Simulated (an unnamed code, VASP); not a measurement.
One calculation of CdInS2, two programs

Contents of INCAR:

```
ALGO = Normal
EDIFF = 1E-6
ENCUT = 520
GGA = PE
ISIF = 2
ISMEAR = 0
LASPH = T
LCHARG = F
LREAL = F
LWAVE = F
NBANDS = 26
NELM = 80
PREC = Accurate
SIGMA = 0.15
```

KPOINTS

```
k-points
0
Gamma
  12 12 6
```

File POSCAR:

```
CdInS2
1.0
    4.1697266610      0.0000000000      0.0000000000
   -2.0848633305      3.6110892153      0.0000000000
    0.0000000000      0.0000000000      5.8697242207
Cd In S
1 1 2
Direct
    0.0000000000      0.0000000000      0.0000000000
    0.0000000000      0.0000000000      0.5000000000
    0.6666666667      0.3333333333      0.7456400186
    0.3333333333      0.6666666667      0.2543599814
```

Input for the unnamed code:

```yaml
crystal:
  lattice:
    - [4.169726661, 0.0, 0.0]
    - [-2.0848633305, 3.6110892153, 0.0]
    - [0.0, 0.0, 5.8697242207]
  atoms:
    - { symbol: Cd, position: [0.0, 0.0, 0.0] }
    - { symbol: In, position: [0.0, 0.0, 0.5] }
    - { symbol: S, position: [0.6666666667, 0.3333333333, 0.7456400186] }
    - { symbol: S, position: [0.3333333333, 0.6666666667, 0.2543599814] }
basis:
  ecutwfc: 420
kpoints:
  mp_grid: { grid: [12, 12, 6] }
hamiltonian:
  xc: pbe
scf:
  occupations: { method: gaussian, width: 0.15 }
output:
  forces: true
  stress: true
  eigenvalues: true
```

Alike in both runs: task single point; functional PBE; k mesh 12 × 12 × 6; occupations gaussian, width 0.15 eV; no spin polarisation.

|  | VASP | unnamed code |
| --- | --- | --- |
| version | VASP 6.6.1 | unnamed code |
| potentials or method | VASP PAW PBE potentials, release 64 (Cd, In_d, S) | scalar-relativistic, plane waves, PAW |
| plane-wave cutoff (eV) | 520 | 420 |
| valence electrons in the cell | 37 | 45 |

```tsv
	VASP	unnamed code	unnamed code less VASP
gap on the k mesh at the Fermi level (eV)	none	none	-
pressure (GPa)	2.7	2.5	-0.14
traceless stress, the component that is largest in VASP (GPa)	8.84	8.81	-0.028
rms of the force components (eV/Å)	0.189	0.197	+0.0086
```

Atom by atom the forces differ by 0.009 eV/Å (rms over components). A gap of «none» marks a metal or a gap that the smearing closes. With one functional, cell and mesh, what is left measures potentials, basis and numerics. VASP's potentials hold 37 valence electrons a cell and the unnamed code's 45, so a difference there can come from the potentials and not from the codes.

Cost of the runs:

- unnamed code: 6.5 s of wall time on 2 threads of an Intel Xeon at 2.7 GHz, started by `dft run input.yaml --threads 2 --pin off --max-ram 4096MiB --backend cpu --events-out ev --progress --plain --runs-dir out`.

Each time is that of a single run on a host shared with other jobs, which can slow it. A time includes anything else that the run computed. The unnamed code was a development build.
